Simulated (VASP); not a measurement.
Sc:

```
CELL_PARAMETERS angstrom
-1.68265 1.68265 1.68265
1.68265 -1.68265 1.68265
1.68265 1.68265 -1.68265
ATOMIC_POSITIONS crystal
Sc 0.00000 0.00000 0.00000
```

This isn't the form of Sc at room conditions, which is hcp.

Base run:

| Item | Value |
| --- | --- |
| Program | VASP 6.6.1 |
| Functional | LDA |
| Potentials or basis | VASP PAW LDA potentials, release 64 (Sc_sv) |
| Cutoff | 500 eV |
| k mesh | 17 × 17 × 17 |
| Occupations | fermi-dirac, width 0.05 eV |
| Spin | no spin polarisation |

Its results: band gap on the k mesh zero (an odd number of electrons rules out a gap without spin polarisation); pressure 13.5 GPa.

**Question.** The run is repeated on the same cell with these changes: occupations from fermi-dirac, width 0.05 eV to methfessel-paxton, width 0.005 eV; hubbard terms from none to Sc d U = 1.0 eV. What comes out?

**Answer.** Band gap on the k mesh zero (an odd number of electrons rules out a gap without spin polarisation); pressure 17.2 GPa.

Caveats: the cell stands under pressure; U without spin polarisation on a metal has little footing (at least some runs); the U is typed as a test and isn't derived for this compound (at least some runs).

Wall times: LDA+U single point, 12 s; LDA single point, 25 s. They ran on one MPI rank of Intel Xeon 8481C. Launch command: `mpirun -np 1 vasp_std > vasp.out`. The times give a sense of scale, and aren't a controlled comparison. The hosts were shared, so the times are rough.
